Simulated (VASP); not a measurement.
# ZnGaAsS (an interface model) in VASP: single point with LDA

Aim: the single point of ZnGaAsS (an interface model) with LDA.

Everything below comes from runs of VASP 6.6.1. Logs are shortened: lines on timing, memory, paths and dates and some standing lists are left out, and cuts for length are marked.

**1. The cell of the first run**

The cell holds layers of an interface, 16 atoms: a = 3.962 Å, b = 5.603 Å, c = 15.260 Å, α = 90.00°, β = 90.00°, γ = 90.00°.

**2. Single point, LDA**

INCAR

```
SYSTEM = ZnGaAsS
PREC = Accurate ; ENCUT = 400
EDIFF = 1E-6 ; ISMEAR = 0
SIGMA = 0.03 ; LREAL = .FALSE.
LASPH = .TRUE. ; NELM = 120
ALGO = Normal ; ISIF = 2
LWAVE = .FALSE. ; LCHARG = .FALSE.
NBANDS = 86 ; GGA_COMPAT = .FALSE.
```

KPOINTS

```
Automatic mesh
0
G
  6 6 2
  0 0 0
```

POSCAR

```
ZnGaAsS
1.0
    3.9620975325      0.0000000000      0.0000000000
    0.0000000000      5.6032521349      0.0000000000
    0.0000000000      0.0000000000     15.2598281952
Ga As Zn S
4 4 4 4
Direct
    0.0000000000     -0.0068816248      0.0008802753
    0.5000000000      0.4791094434      0.1301556324
    0.0000000000      0.9791094434      0.2593066466
    0.5000000000      0.4931183752      0.3885820037
    0.5000000000      0.2429592059     -0.0029285283
    0.0000000000      0.7317427084      0.1281165377
    0.5000000000      0.2317427084      0.2613457414
    0.0000000000      0.7429592059      0.3923908074
    0.0000000000      1.0140033983      0.5147743752
    0.5000000000      0.5239470238      0.6345312264
    0.0000000000      1.0239470238      0.7549310526
    0.5000000000      0.5140033983      0.8746879038
    0.5000000000      0.2557041923      0.5163171947
    0.0000000000      0.7594156528      0.6366634902
    0.5000000000      0.2594156528      0.7527987889
    0.0000000000      0.7557041923      0.8731450843
```

Potentials or basis: VASP PAW LDA potentials, release 64 (Ga_d, As, Zn, S).

Run with:

```sh
$ cat potpaw_LDA.64/Ga_d/POTCAR potpaw_LDA.64/As/POTCAR potpaw_LDA.64/Zn/POTCAR potpaw_LDA.64/S/POTCAR > POTCAR
$ mpirun -np 1 vasp_std > vasp.out
```

OUTCAR:

```text
SYSTEM = ZnGaAsS
   PREC = Accurate
   ENCUT = 400
   EDIFF = 1E-6
   ISMEAR = 0
   LREAL = .FALSE.
   LASPH = .TRUE.
   NELM = 120
   ISIF = 2

 ion  position               nearest neighbor table
   1  0.000  0.993  0.001-  16 2.36   5 2.43   5 2.43   6 2.43
   2  0.500  0.479  0.130-   5 2.42   7 2.43   6 2.44   6 2.44
   3  0.000  0.979  0.259-   8 2.42   6 2.43   7 2.44   7 2.44
   4  0.500  0.493  0.389-  13 2.36   8 2.43   8 2.43   7 2.43
   5  0.500  0.243  0.997-  12 2.41   2 2.42   1 2.43   1 2.43
   6  0.000  0.732  0.128-   1 2.43   3 2.43   2 2.44   2 2.44
[... 8 lines left out ...]
  15  0.500  0.259  0.753-  10 2.34  12 2.34  11 2.38  11 2.38
  16  0.000  0.756  0.873-  11 2.35   1 2.36  12 2.40  12 2.40

  LATTYP: Found a simple orthorhombic cell.
 ALAT       =     3.9620975325
 B/A-ratio  =     1.4142135798
 C/A-ratio  =     3.8514519317

  Lattice vectors:

 A1 = (   3.9620975325,   0.0000000000,   0.0000000000)
 A2 = (   0.0000000000,   5.6032521349,   0.0000000000)
 A3 = (   0.0000000000,   0.0000000000,  15.2598281952)

Analysis of symmetry for initial positions (statically):
=====================================================================
 Subroutine PRICEL returns:
 Original cell was already a primitive cell.

 Routine SETGRP: Setting up the symmetry group for a
 simple orthorhombic supercell.

 Subroutine GETGRP returns: Found  4 space group operations
 (whereof  2 operations were pure point group operations)
 out of a pool of  8 trial point group operations.

The static configuration has the point symmetry C_1h.
 The point group associated with its full space group is C_2v.

Analysis of symmetry for dynamics (positions and initial velocities):
=====================================================================
 Subroutine PRICEL returns:
 Original cell was already a primitive cell.

 Routine SETGRP: Setting up the symmetry group for a
 simple orthorhombic supercell.

 Subroutine GETGRP returns: Found  4 space group operations
 (whereof  2 operations were pure point group operations)
 out of a pool of  8 trial point group operations.

The dynamic configuration has the point symmetry C_1h.
 The point group associated with its full space group is C_2v.

 Subroutine INISYM returns: Found  4 space group operations
 (whereof  2 operations are pure point group operations),
 and found     1 'primitive' translations

----------------------------------------------------------------------------------------

                                     Primitive cell

  volume of cell :     338.7778

  direct lattice vectors                    reciprocal lattice vectors
[... 127 lines left out ...]
   NUPDOWN=      -1.0000    fix difference up-down
   EMIN   =  10.00;   EMAX   =-10.00  energy-range for DOS
   EFERMI =   0.00;   METHOD = LEGACY
   ISMEAR =     0;   SIGMA  =   0.03  broadening in eV -4-tet -1-fermi 0-gaus
   EFERMI_NEDOS =   21; number of points for ismear=-14 and -15
   IALGO  =     38    algorithm
   IMIX   =      4    mixing-type and parameters
     AMIX     =   0.40;   BMIX     =  1.00
     AMIX_MAG =   1.60;   BMIX_MAG =  1.00
  volume/ion in A,a.u.               =      21.17       142.89
  Fermi-wavevector in a.u.,A,eV,Ry     =   1.230903  2.326070 20.614506  1.515123
  Thomas-Fermi vector in A             =   2.365734
   LORBIT       =      0    0 simple, 1 ext, 2 COOP (PROOUT), +10 PAW based schemes
   GGA     = CA    functional components
   LHFCALC =     F    Hartree Fock is set to
   AEXX    =    0.0000 exact exchange contribution
   IVDW    =     0    specifies the selected vdW correction
   LEPSILON=     F    determine dielectric tensor
   LRPA    =     F    only Hartree local field effects (RPA)
 non-spin polarized calculation
 Gauss-broadening in eV      SIGMA  =   0.03
  energy-cutoff  :      400.00
  volume of cell :      338.78
 maximum number of plane-waves:      6199
 NGX is ok and might be reduce to    28
   NGX = 13   NGY = 19   NGZ = 49

 number of electron     144.0000046 magnetization

 Free energy of the ion-electron system (eV)
  ---------------------------------------------------
  ext. energy  EPLUGINS =         0.00000000
  ---------------------------------------------------
  free energy    TOTEN  =       -70.72809556 eV

  energy without entropy =      -70.72809556  energy(sigma->0) =      -70.72809556

 E-fermi :   3.5838     XC(G=0):  -9.9713

 val. band max:        3.4135627183   @ k =   0.0000   0.0000   0.5000
 cond. band min:       3.9836295053   @ k =   0.0000   0.0000   0.0000
 fundamental gap:      0.5700667870
 Fermi energy:         3.5838486178

 k-point     1 :       0.0000    0.0000    0.0000
  band No.  band energies     occupation
      1     -11.6806      2.00000
      2     -11.6787      2.00000
      3     -11.6126      2.00000
      4     -11.6058      2.00000
      5     -11.5420      2.00000
      6     -11.5417      2.00000
[... 2077 lines left out ...]
     83       6.8778      0.00000
     84       6.8778      0.00000

 [... further k-points ...]

 [bands above 84 left out]

------------------------ aborting loop because EDIFF is reached ----------------------------------------

  FORCE on cell =-STRESS in cart. coord.  units (eV):
  Direction    XX          YY          ZZ          XY          YZ          ZX
  --------------------------------------------------------------------------------------
  -------------------------------------------------------------------------------------
  Total       -9.3160048     -8.0299606     -1.7655883      0.0000000      0.0000000      0.0000000
  in kB      -44.0580544    -37.9759830     -8.3499725      0.0000000      0.0000000      0.0000000
  external PRESSURE =     -30.1280033 kB  Pullay stress =       0.0000000 kB

 VOLUME and BASIS-vectors are now :
 -----------------------------------------------------------------------------
  energy-cutoff  :      400.00
  volume of cell :      338.78
      direct lattice vectors                 reciprocal lattice vectors
     3.962097533  0.000000000  0.000000000     0.252391566  0.000000000  0.000000000
     0.000000000  5.603252135  0.000000000     0.000000000  0.178467785  0.000000000
     0.000000000  0.000000000 15.259828195     0.000000000  0.000000000  0.065531537

 POSITION                                       TOTAL-FORCE (eV/Angst)
 -----------------------------------------------------------------------------------
      0.00000      5.56469      0.01343         0.000000     -0.003152     -0.009462
      1.98105      2.68457      1.98615         0.000000      0.002073      0.005015
      0.00000      5.48620      3.95697         0.000000      0.002073     -0.005015
      1.98105      2.76307      5.92969         0.000000     -0.003152      0.009462
      1.98105      1.36136     15.21514         0.000000     -0.005791     -0.002133
      0.00000      4.10014      1.95504         0.000000     -0.002059     -0.002990
[... 8 lines left out ...]
      1.98105      1.45357     11.48758         0.000000      0.005239     -0.011661
      0.00000      4.23440     13.32404         0.000000     -0.003033      0.003273
 -----------------------------------------------------------------------------------
    total drift:                                0.000000      0.004577      0.000758

  FREE ENERGIE OF THE ION-ELECTRON SYSTEM (eV)
  ---------------------------------------------------
  free  energy   TOTEN  =       -70.7280955643 eV

  energy  without entropy=      -70.7280955643  energy(sigma->0) =      -70.72809556
```

OSZICAR:

```text
N       E                     dE             d eps       ncg     rms          rms(c)
DAV:   1     0.135346212346E+04    0.13535E+04   -0.53377E+04  5816   0.191E+03
DAV:   2     0.203093831210E+03   -0.11504E+04   -0.11071E+04  5712   0.551E+02
DAV:   3    -0.498400192651E+02   -0.25293E+03   -0.23995E+03  6394   0.196E+02
DAV:   4    -0.725316234737E+02   -0.22692E+02   -0.22382E+02  6800   0.579E+01
DAV:   5    -0.735817422712E+02   -0.10501E+01   -0.10468E+01  7504   0.124E+01    0.147E+01
DAV:   6    -0.708970100695E+02    0.26847E+01   -0.51181E+00  7900   0.375E+01    0.106E+01
DAV:   7    -0.708067779973E+02    0.90232E-01   -0.70970E+00  6624   0.931E+00    0.375E+00
DAV:   8    -0.707408362773E+02    0.65942E-01   -0.11478E+00  7000   0.906E+00    0.151E+00
DAV:   9    -0.707291848663E+02    0.11651E-01   -0.17753E-01  6874   0.638E+00    0.498E-01
DAV:  10    -0.707280016811E+02    0.11832E-02   -0.49972E-02  6786   0.195E+00    0.209E-01
DAV:  11    -0.707278787378E+02    0.12294E-03   -0.10468E-02  8594   0.746E-01    0.152E-01
DAV:  12    -0.707280936976E+02   -0.21496E-03   -0.28594E-03  6282   0.279E-01    0.789E-02
DAV:  13    -0.707281034251E+02   -0.97275E-05   -0.28204E-04  6476   0.152E-01    0.370E-02
DAV:  14    -0.707280952929E+02    0.81322E-05   -0.14193E-04  7006   0.913E-02    0.188E-02
DAV:  15    -0.707280951526E+02    0.14030E-06   -0.17980E-05  6238   0.308E-02    0.117E-02
DAV:  16    -0.707280955643E+02   -0.41168E-06   -0.63587E-06  5606   0.276E-02
   1 F= -.70728096E+02 E0= -.70728096E+02  d E =-.460336E-17
```

stdout:

```text
POSCAR found type information on POSCAR GaAsZnS
 POSCAR found :  4 types and      16 ions
 scaLAPACK will be used
 LDA part: xc-table for (Slater(with rela. corr.)+CA(PZ))
 , standard interpolation
 POSCAR, INCAR and KPOINTS ok, starting setup
 FFT: planning ... GRIDC
 FFT: planning ... GRID_SOFT
 FFT: planning ... GRID
 WAVECAR not read
 entering main loop
```

Run time: 28 min. Hardware: 1 thread of Intel Xeon 8259CL, shared host; peak memory 0.6 GiB.

Results:

```
Free energy            : -70.7281 eV
Pressure               : -3.0 GPa
Largest force          : 0.013 eV/Å
Band gap on the k mesh : 0.57 eV
```

Forces in eV/Å, atoms in the order of the input:
```
Ga   0.000 -0.003 -0.009
Ga   0.000  0.002  0.005
Ga   0.000  0.002 -0.005
Ga   0.000 -0.003  0.009
As   0.000 -0.006 -0.002
As   0.000 -0.002 -0.003
As   0.000 -0.002  0.003
As   0.000 -0.006  0.002
Zn   0.000  0.005  0.006
Zn   0.000  0.002  0.005
Zn   0.000  0.002 -0.005
Zn   0.000  0.005 -0.006
S    0.000 -0.003 -0.003
S    0.000  0.005  0.012
S    0.000  0.005 -0.012
S    0.000 -0.003  0.003
```

Caveat: semilocal functionals underestimate gaps, and a narrow one can read as zero.
